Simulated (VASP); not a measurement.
# AlGaAs2 (R3m) in VASP: single point with PBEsol

Aim: the single point of AlGaAs2 with PBEsol.

Program: VASP 6.6.1. These are calculated values, not measurements. Logs are shortened: lines on timing, memory, paths and dates and some standing lists are left out, and cuts for length are marked.

**1. The cell of the first run**

The structure is trigonal, space group R3m (No. 160). The conventional cell has a = 4.321 Å, b = 4.321 Å, c = 16.923 Å, α = 90.00°, β = 90.00°, γ = 120.00°. Al (site symmetry 3m) has 4 As at 2.12 to 2.59 Å within 2.8 Å. Within 2.8 Å of Ga (site symmetry 3m) lie 4 As at 2.12 to 2.59 Å. Within 2.8 Å of As (site symmetry 3m) lie 1 Al at 2.12 Å and 3 Ga at 2.59 Å. As (site symmetry 3m) has 1 Ga at 2.12 Å and 3 Al at 2.59 Å within 2.8 Å.

**2. Single point, PBEsol**

Contents of INCAR:

```
SYSTEM = AlGaAs2
PREC = Accurate
ENCUT = 500
EDIFF = 1E-6
ISMEAR = 0
SIGMA = 0.05
LREAL = .FALSE.
LASPH = .TRUE.
NELM = 120
ALGO = Normal
ISIF = 2
LWAVE = .FALSE.
LCHARG = .FALSE.
GGA = PS
NBANDS = 21
GGA_COMPAT = .FALSE.
```

Contents of KPOINTS:

```
Automatic mesh
0
G
  12 12 12
  0 0 0
```

Contents of POSCAR:

```
AlGaAs2
1.0
    2.1605332844      1.2473844733      5.6410669194
   -2.1605332844      1.2473844733      5.6410669194
    0.0000000000     -2.4947689467      5.6410669194
Al Ga As
1 1 2
Direct
    0.9997588800      0.9997588800      0.9997588800
    0.5001289500      0.5001289500      0.5001289500
    0.1248442400      0.1248442400      0.1248442400
    0.6252689300      0.6252689300      0.6252689300
```

Potentials or basis: VASP PAW PBE potentials, release 64 (Al, Ga_d, As).

The run is started by

```
$ cat potpaw_PBE.64/Al/POTCAR potpaw_PBE.64/Ga_d/POTCAR potpaw_PBE.64/As/POTCAR > POTCAR
$ mpirun -np 1 vasp_std > vasp.out
```

OUTCAR:

```text
SYSTEM = AlGaAs2
   PREC = Accurate
   ENCUT = 500
   EDIFF = 1E-6
   ISMEAR = 0
   LREAL = .FALSE.
   LASPH = .TRUE.
   NELM = 120
   ISIF = 2
   GGA = PS

 ion  position               nearest neighbor table
   1  1.000  1.000  1.000-   3 2.12   4 2.59   4 2.59   4 2.59
   2  0.500  0.500  0.500-   4 2.12   3 2.59   3 2.59   3 2.59
   3  0.125  0.125  0.125-   1 2.12   2 2.59   2 2.59   2 2.59
   4  0.625  0.625  0.625-   2 2.12   1 2.59   1 2.59   1 2.59

  LATTYP: Found a trigonal (rhomboedric) cell.
 ALAT       =     6.1681040917
 COS(alpha) =     0.7546147071

  Lattice vectors:

 A1 = (   2.1605332844,   1.2473844733,   5.6410669194)
 A2 = (  -2.1605332844,   1.2473844733,   5.6410669194)
 A3 = (   0.0000000000,  -2.4947689467,   5.6410669194)

Analysis of symmetry for initial positions (statically):
=====================================================================
 Subroutine PRICEL returns:
 Original cell was already a primitive cell.

 Routine SETGRP: Setting up the symmetry group for a
 trigonal (rhombohedral) supercell.

 Subroutine GETGRP returns: Found  6 space group operations
 (whereof  6 operations were pure point group operations)
 out of a pool of 12 trial point group operations.

The static configuration has the point symmetry C_3v.

Analysis of symmetry for dynamics (positions and initial velocities):
=====================================================================
 Subroutine PRICEL returns:
 Original cell was already a primitive cell.

 Routine SETGRP: Setting up the symmetry group for a
 trigonal (rhombohedral) supercell.

 Subroutine GETGRP returns: Found  6 space group operations
 (whereof  6 operations were pure point group operations)
 out of a pool of 12 trial point group operations.

The dynamic configuration has the point symmetry C_3v.

 Subroutine INISYM returns: Found  6 space group operations
 (whereof  6 operations are pure point group operations),
 and found     1 'primitive' translations

----------------------------------------------------------------------------------------

                                     Primitive cell

  volume of cell :      91.2166

  direct lattice vectors                    reciprocal lattice vectors
     2.160533284  1.247384473  5.641066919     0.231424345  0.133612908  0.059090477
    -2.160533284  1.247384473  5.641066919    -0.231424345  0.133612908  0.059090477
     0.000000000 -2.494768947  5.641066919     0.000000000 -0.267225816  0.059090477

  length of vectors
     6.168104092  6.168104092  6.168104092     0.273681057  0.273681057  0.273681057

  position of ions in fractional coordinates (direct lattice)
     0.999758880  0.999758880  0.999758880
     0.500128950  0.500128950  0.500128950
     0.124844240  0.124844240  0.124844240
     0.625268930  0.625268930  0.625268930

  ion indices of the primitive-cell ions
   primitive index   ion index
                 1           1
                 2           2
                 3           3
                 4           4

----------------------------------------------------------------------------------------

 KPOINTS: Automatic mesh

Automatic generation of k-mesh.
 Grid dimensions read from file:
 generate k-points for:   12   12   12

 Generating k-lattice:

  Cartesian coordinates                     Fractional coordinates (reciprocal lattice)
     0.019285362  0.011134409  0.004924206     0.083333333 -0.000000000 -0.000000000
    -0.019285362  0.011134409  0.004924206    -0.000000000  0.083333333 -0.000000000
     0.000000000 -0.022268818  0.004924206     0.000000000  0.000000000  0.083333333

  Length of vectors
     0.022806755  0.022806755  0.022806755

  Shift w.r.t. Gamma in fractional coordinates (k-lattice)
     0.000000000  0.000000000  0.000000000

 Subroutine IBZKPT returns following result:
 ===========================================

 Found    189 irreducible k-points:

 Following reciprocal coordinates:
            Coordinates               Weight
  0.000000  0.000000  0.000000      1.000000
  0.083333 -0.000000  0.000000      6.000000
  0.166667 -0.000000 -0.000000      6.000000
  0.250000 -0.000000  0.000000      6.000000
  0.333333 -0.000000 -0.000000      6.000000
  0.416667 -0.000000  0.000000      6.000000
[... 16 lines left out ...]
  0.500000  0.166667  0.000000     12.000000
 -0.416667  0.166667  0.000000     12.000000
 [... further k-points ...]
   k-points           NKPTS =    189   k-points in BZ     NKDIM =    189   number of bands    NBANDS=     21
   number of dos      NEDOS =    301   number of ions     NIONS =      4
   total plane-waves  NPLWV = 110592
   dimension x,y,z NGX =    48 NGY =   48 NGZ =   48
   dimension x,y,z NGXF=    96 NGYF=   96 NGZF=   96
   ions per type =               1   1   2
   NGX,Y,Z   is equivalent  to a cutoff of  12.94, 12.94, 12.94 a.u.
   NGXF,Y,Z  is equivalent  to a cutoff of  25.87, 25.87, 25.87 a.u.
 SYSTEM =  AlGaAs2
   PREC   = accura    normal or accurate (medium, high low for compatibility)
   ISTART =      0    job   : 0-new  1-cont  2-samecut
   ICHARG =      2    charge: 1-file 2-atom 10-const
   ISPIN  =      1    spin polarized calculation?
   LNONCOLLINEAR =      F non collinear calculations
   LSORBIT =      F    spin-orbit coupling
   LASPH  =      T    aspherical Exc in radial PAW
   ENCUT  =  500.0 eV  36.75 Ry    6.06 a.u.  11.25 11.25 11.25*2*pi/ulx,y,z
   NELM   =    120;   NELMIN=  2; NELMDL= -5     # of ELM steps
   EDIFF  = 0.1E-05   stopping-criterion for ELM
   LREAL  =      F    real-space projection
   EDIFFG = 0.1E-04   stopping-criterion for IOM
   NSW    =      0    number of steps for IOM
   IBRION =     -1    ionic relax: 0-MD 1-quasi-New 2-CG
   NFREE  =      0    steps in history (QN), initial steepest desc. (CG)
   ISIF   =      2    stress and relaxation
   ISYM   =      2    0-nonsym 1-usesym 2-fastsym
   POTIM  = 0.5000    time-step for ionic-motion
   TEBEG  =    0.0;   TEEND  =   0.0 temperature during run
   PSTRESS=    0.0 pullay stress
   NELECT =      26.0000    total number of electrons
   NUPDOWN=      -1.0000    fix difference up-down
   EMIN   =  10.00;   EMAX   =-10.00  energy-range for DOS
   EFERMI =   0.00;   METHOD = LEGACY
   ISMEAR =     0;   SIGMA  =   0.05  broadening in eV -4-tet -1-fermi 0-gaus
   EFERMI_NEDOS =   21; number of points for ismear=-14 and -15
   IALGO  =     38    algorithm
   IMIX   =      4    mixing-type and parameters
     AMIX     =   0.40;   BMIX     =  1.00
     AMIX_MAG =   1.60;   BMIX_MAG =  1.00
  volume/ion in A,a.u.               =      22.80       153.89
  Fermi-wavevector in a.u.,A,eV,Ry     =   1.077394  2.035980 15.793351  1.160779
  Thomas-Fermi vector in A             =   2.213305
   LORBIT       =      0    0 simple, 1 ext, 2 COOP (PROOUT), +10 PAW based schemes
   GGA     = PS    functional components
   LHFCALC =     F    Hartree Fock is set to
   AEXX    =    0.0000 exact exchange contribution
   IVDW    =     0    specifies the selected vdW correction
   LEPSILON=     F    determine dielectric tensor
   LRPA    =     F    only Hartree local field effects (RPA)
 non-spin polarized calculation
 Gauss-broadening in eV      SIGMA  =   0.05
  energy-cutoff  :      500.00
  volume of cell :       91.22
 maximum number of plane-waves:      2334
 NGX is ok and might be reduce to    48
   NGX = 23   NGY = 23   NGZ = 23

 number of electron      26.0000000 magnetization

 Free energy of the ion-electron system (eV)
  ---------------------------------------------------
  ext. energy  EPLUGINS =         0.00000000
  ---------------------------------------------------
  free energy    TOTEN  =       -17.39891283 eV

  energy without entropy =      -17.39887347  energy(sigma->0) =      -17.39889315

 E-fermi :   3.7128     XC(G=0):  -9.4395

 val. band max:        3.6397802134   @ k =  -0.0833   0.0833   0.0000
 cond. band min:       3.7373521064   @ k =   0.0000   0.0000   0.0000
 fundamental gap:      0.0975718931
 Fermi energy:         3.7128302647

 k-point     1 :       0.0000    0.0000    0.0000
  band No.  band energies     occupation
      1     -11.1937      2.00000
      2     -10.9422      2.00000
      3     -10.9422      2.00000
      4     -10.9088      2.00000
      5     -10.9088      2.00000
      6      -8.6610      2.00000
[... 13 lines left out ...]
     20      10.1780      0.00000
     21      11.0682      0.00000

 k-point     2 :       0.0833   -0.0000    0.0000
  band No.  band energies     occupation
      1     -11.1926      2.00000
      2     -10.9443      2.00000
      3     -10.9420      2.00000
      4     -10.9096      2.00000
      5     -10.9079      2.00000
      6      -8.6050      2.00000
[... 13 lines left out ...]
     20      10.6083      0.00000
     21      11.0012      0.00000

 k-point     3 :       0.1667   -0.0000   -0.0000
  band No.  band energies     occupation
      1     -11.1895      2.00000
      2     -10.9501      2.00000
      3     -10.9417      2.00000
      4     -10.9116      2.00000
      5     -10.9054      2.00000
      6      -8.4401      2.00000
[... 13 lines left out ...]
     20      10.6888      0.00000
     21      11.6003      0.00000

 k-point     4 :       0.2500   -0.0000    0.0000
  band No.  band energies     occupation
      1     -11.1854      2.00000
      2     -10.9580      2.00000
      3     -10.9415      2.00000
      4     -10.9141      2.00000
      5     -10.9017      2.00000
      6      -8.1764      2.00000
[... 13 lines left out ...]
     20      10.4039      0.00000
     21      11.9334      0.00000

 k-point     5 :       0.3333   -0.0000   -0.0000
  band No.  band energies     occupation
      1     -11.1813      2.00000
      2     -10.9658      2.00000
      3     -10.9414      2.00000
      4     -10.9163      2.00000
      5     -10.8979      2.00000
      6      -7.8322      2.00000
[... 13 lines left out ...]
     20      10.6141      0.00000
     21      11.7325      0.00000

 k-point     6 :       0.4167   -0.0000    0.0000
  band No.  band energies     occupation
      1     -11.1782      2.00000
      2     -10.9715      2.00000
      3     -10.9415      2.00000
      4     -10.9178      2.00000
      5     -10.8950      2.00000
      6      -7.4399      2.00000
[... 13 lines left out ...]
     20      11.2429      0.00000
     21      11.5309      0.00000

 k-point     7 :       0.5000   -0.0000    0.0000
  band No.  band energies     occupation
      1     -11.1771      2.00000
      2     -10.9736      2.00000
      3     -10.9415      2.00000
      4     -10.9184      2.00000
      5     -10.8939      2.00000
      6      -7.1225      2.00000
[... 13 lines left out ...]
     20      11.6251      0.00000
     21      11.8143      0.00000
[... 291 lines left out ...]
      1     -11.1866      2.00000
      2     -10.9553      2.00000
      3     -10.9416      2.00000
      4     -10.9129      2.00000
      5     -10.9034      2.00000
      6      -8.2386      2.00000
[... 13 lines left out ...]
     20      10.9146      0.00000
     21      11.0603      0.00000

 k-point    21 :       0.3333    0.1667   -0.0000
  band No.  band energies     occupation
      1     -11.1829      2.00000
      2     -10.9618      2.00000
      3     -10.9419      2.00000
      4     -10.9142      2.00000
      5     -10.9008      2.00000
      6      -7.9752      2.00000
[... 13 lines left out ...]
     20      10.6806      0.00000
     21      11.3556      0.00000

 k-point    22 :       0.4167    0.1667    0.0000
  band No.  band energies     occupation
      1     -11.1792      2.00000
      2     -10.9681      2.00000
      3     -10.9425      2.00000
      4     -10.9153      2.00000
      5     -10.8981      2.00000
      6      -7.6400      2.00000
[... 13 lines left out ...]
     20      11.5155      0.00000
     21      11.7393      0.00000

 k-point    23 :       0.5000    0.1667    0.0000
  band No.  band energies     occupation
      1     -11.1765      2.00000
      2     -10.9727      2.00000
      3     -10.9429      2.00000
      4     -10.9162      2.00000
      5     -10.8961      2.00000
      6      -7.2685      2.00000
[... 13 lines left out ...]
     20      11.6340      0.00000
     21      12.2072      0.00000

 k-point    24 :      -0.4167    0.1667    0.0000
  band No.  band energies     occupation
      1     -11.1756      2.00000
      2     -10.9744      2.00000
      3     -10.9431      2.00000
      4     -10.9165      2.00000
      5     -10.8953      2.00000
      6      -7.0810      2.00000
[... 13 lines left out ...]
     20      10.8896      0.00000
     21      11.8212      0.00000

 [... further k-points ...]
[... 5 lines left out ...]
  --------------------------------------------------------------------------------------
  -------------------------------------------------------------------------------------
  Total       -4.8040397     -4.8040397     21.0034422      0.0000000     -0.0000000      0.0000000
  in kB      -84.3807475    -84.3807475    368.9158053      0.0000000     -0.0000000      0.0000000
  external PRESSURE =      66.7181034 kB  Pullay stress =       0.0000000 kB

 VOLUME and BASIS-vectors are now :
 -----------------------------------------------------------------------------
  energy-cutoff  :      500.00
  volume of cell :       91.22
      direct lattice vectors                 reciprocal lattice vectors
     2.160533284  1.247384473  5.641066919     0.231424345  0.133612908  0.059090477
    -2.160533284  1.247384473  5.641066919    -0.231424345  0.133612908  0.059090477
     0.000000000 -2.494768947  5.641066919     0.000000000 -0.267225816  0.059090477

 POSITION                                       TOTAL-FORCE (eV/Angst)
 -----------------------------------------------------------------------------------
      0.00000     -0.00000     16.91912         0.000000      0.000000     -4.169093
      0.00000     -0.00000      8.46378         0.000000      0.000000     -4.036521
      0.00000     -0.00000      2.11276         0.000000     -0.000000      4.070261
      0.00000     -0.00000     10.58155         0.000000     -0.000000      4.135353
 -----------------------------------------------------------------------------------
    total drift:                                0.000000      0.000000     -0.000562

  FREE ENERGIE OF THE ION-ELECTRON SYSTEM (eV)
  ---------------------------------------------------
  free  energy   TOTEN  =       -17.3989128305 eV

  energy  without entropy=      -17.3988734746  energy(sigma->0) =      -17.39889315
```

Wall time 18 min (1 thread of Oxide Virtual Turin-like, shared host); peak memory 0.55 GiB.

Results:

* Free energy: -17.3989 eV
* Pressure: 6.7 GPa
* Largest force: 4.169 eV/Å
* Band gap on the k mesh: 0.10 eV (least direct gap 0.10 eV)

Forces on the atoms (eV/Å):
```
Al   0.000  0.000 -4.169
Ga   0.000  0.000 -4.037
As   0.000  0.000  4.070
As   0.000  0.000  4.135
```

Stress tensor (GPa, compression positive):
```
-8.44  0.00  0.00
 0.00 -8.44  0.00
 0.00  0.00 36.89
```

Caveat: the stress differs along the axes, from -8 to 37 GPa; semilocal functionals underestimate gaps, and a narrow one can read as zero; the PAW data sets were made with another functional, which shifts forces and pressure a little. A k mesh can miss the band edges.
